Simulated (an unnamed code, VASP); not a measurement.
Two plane-wave programs on PdCl

Contents of INCAR:

```
PREC     = Accurate       # precision mode
ENCUT    = 600            # plane-wave cutoff, eV
EDIFF    = 1E-6           # SCF threshold, eV
ISMEAR   = -1             # smearing method
SIGMA    = 0.08           # smearing width, eV
LREAL    = False          # projectors in reciprocal space
LASPH    = True           # aspherical terms in the spheres
NELM     = 100            # most SCF steps
ALGO     = Normal         # electronic algorithm
ISIF     = 3              # what is computed and relaxed
LWAVE    = False          # write WAVECAR
LCHARG   = False          # write CHGCAR
GGA      = PE             # functional
IBRION   = 2              # ionic algorithm
NSW      = 60             # ionic steps
EDIFFG   = -0.005         # ionic threshold
```

File KPOINTS:

```
regular mesh
0
Gamma
  15 15 15
```

POSCAR

```
PdCl
1.0
    2.7144176166      0.0000000000      0.0000000000
    0.0000000000      2.7144176166      0.0000000000
    0.0000000000      0.0000000000      2.7144176166
Pd Cl
1 1
Direct
    0.0000000000      0.0000000000      0.0000000000
    0.5000000000      0.5000000000      0.5000000000
```

Input for the unnamed code:

```yaml
crystal:
  lattice:
    - [2.7144176166, 0.0, 0.0]
    - [0.0, 2.7144176166, 0.0]
    - [0.0, 0.0, 2.7144176166]
  atoms:
    - { symbol: Pd, position: [0.0, 0.0, 0.0] }
    - { symbol: Cl, position: [0.5, 0.5, 0.5] }
kpoints:
  mp_grid: { grid: [15, 15, 15] }
scf:
  occupations: { method: fermi_dirac, width: 0.08 }
  convergence: { dr2_threshold: 1.0e-09 }
hamiltonian:
  xc: pbe
  pseudopotentials: { kind: paw }
output:
  forces: true
  stress: true
relax:
  f_tol: 0.005
  max_steps: 40
  cell: {}
```

Alike in both runs: task relaxation of cell and atoms; functional PBE; k mesh 15 × 15 × 15; occupations fermi-dirac, width 0.08 eV; no spin polarisation.

```csv
,VASP,unnamed code
version,VASP 6.6.1,unnamed code
potentials or method,"VASP PAW PBE potentials, release 64 (Pd, Cl)","PAW with the unnamed code's default frozen-core files, scalar-relativistic"
plane-wave cutoff (eV),600,420
valence electrons in the cell,17,25
```

The unnamed code gave:

* relaxed volume (Å³/atom): 17.13
* relaxed cell length with the largest relative difference (Å): 3.248

Q: What did VASP give for the same quantities?

A: Relaxed volume (Å³/atom): 17.08; relaxed cell length with the largest relative difference (Å): 3.245.

VASP's potentials hold 17 valence electrons a cell and the unnamed code's 25, so a difference there can come from the potentials and not from the codes. The unnamed code's warnings: stress scf threshold loose.

Noted on VASP's run: the volume moved by over 15 %.

Time and hardware:

- unnamed code: 19 s of wall time on 1 thread of an Intel Xeon 6975P-C (Granite Rapids), started by `dft run input.yaml --threads 1 --pin off --max-ram 2048MiB --backend cpu --events-out ev --progress --plain --runs-dir out`.

Each time is that of a single run on a host shared with other jobs, which can slow it. The unnamed code's time covers its whole relaxation, of 14 steps. The unnamed code was a development build. These times show the scale of the cost.
